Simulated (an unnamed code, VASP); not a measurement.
**TaC in VASP and in the unnamed code**

```
Ta C
1.0
     0.00000    2.25225    2.25225
     2.25225    0.00000    2.25225
     2.25225    2.25225    0.00000
Ta C
1 1
Direct
  0.00000 0.00000 0.00000
  0.50000 0.50000 0.50000
```

Alike in both runs: task single point; functional LDA; k mesh 10 × 10 × 10; occupations fermi-dirac, width 0.05 eV; no spin polarisation.

```csv
,VASP,unnamed code
version,VASP 6.6.1,unnamed code
potentials or method,"VASP PAW LDA potentials, release 64 (Ta_pv, C)",unnamed-code PAW
plane-wave cutoff (eV),600,420
valence electrons in the cell,15,17
```

```csv
,VASP,unnamed code,unnamed code less VASP
gap on the k mesh at the Fermi level (eV),none,none,-
pressure (GPa),-18.0,-19.4,-1.36
```

LDA's correlation is that of Perdew and Zunger in VASP and of Perdew and Wang (1992) in the unnamed code. A gap of «none» marks a metal or a gap that the smearing closes. VASP's potentials hold 15 valence electrons a cell and the unnamed code's 17, so a difference there can come from the potentials and not from the codes.

Spin-orbit coupling is off throughout.

Time and hardware:

|  | VASP | unnamed code |
| --- | --- | --- |
| wall time | not given | 1 s |
| run on | 1 core | 1 thread |
| processor | Intel Xeon Platinum 8375C (Ice Lake) | Intel Xeon at 2.3 GHz |
| launch command | `mpirun -np 1 vasp_std > vasp.out` | `dft run input.yaml --threads 1 --pin off --max-ram 3584MiB --backend cpu --events-out ev --progress --plain --runs-dir out` |

Each run was timed once on a shared host, so it is rough. A run may also have computed things that aren't shown. The unnamed code was a development build.
